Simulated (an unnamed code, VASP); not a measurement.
One calculation of WS2, two programs

```
CELL_PARAMETERS angstrom
3.09654 0.00000 0.00000
-1.54827 2.68169 0.00000
0.00000 0.00000 32.29053
ATOMIC_POSITIONS crystal
S 0.33333 0.66667 0.45120
S 0.33333 0.66667 0.54881
W 0.66667 0.33333 0.50001
```

Change from the starting cell: biaxial strain -0.020, atoms relaxed.

Alike in both runs: task relaxation of the atoms; functional PBE; dispersion D3(BJ); k mesh 12 × 12 × 1; occupations gaussian, width 0.02 eV; no spin polarisation.

|  | VASP | unnamed code |
| --- | --- | --- |
| version | VASP 6.6.1 | unnamed code |
| potentials or method | VASP PAW PBE potentials, release 64 (S, W_sv), cutoff 520 eV | scalar-relativistic, plane waves, PAW |
| valence electrons in the cell | 26 | 26 |

```csv
,VASP,unnamed code,unnamed code less VASP
"gap on the k mesh at the Fermi level, each at its own relaxed structure (eV)",1.87,1.87,+0.003
```

The unnamed code's warnings: stress scf threshold loose, structure snapped to symmetry.

Spin-orbit coupling is off throughout.

Cost of the runs:

- unnamed code: 38 s of wall time on 1 thread of an Arm Neoverse V2, started by `dft run input.yaml --threads 1 --pin off --max-ram 2560MiB --backend cpu --events-out ev --progress --plain --runs-dir out`.

Each time is that of a single run on a host shared with other jobs, which can slow it. The unnamed code's time covers its whole relaxation, of 4 steps. The unnamed code was a development build. These times show the scale of the cost.
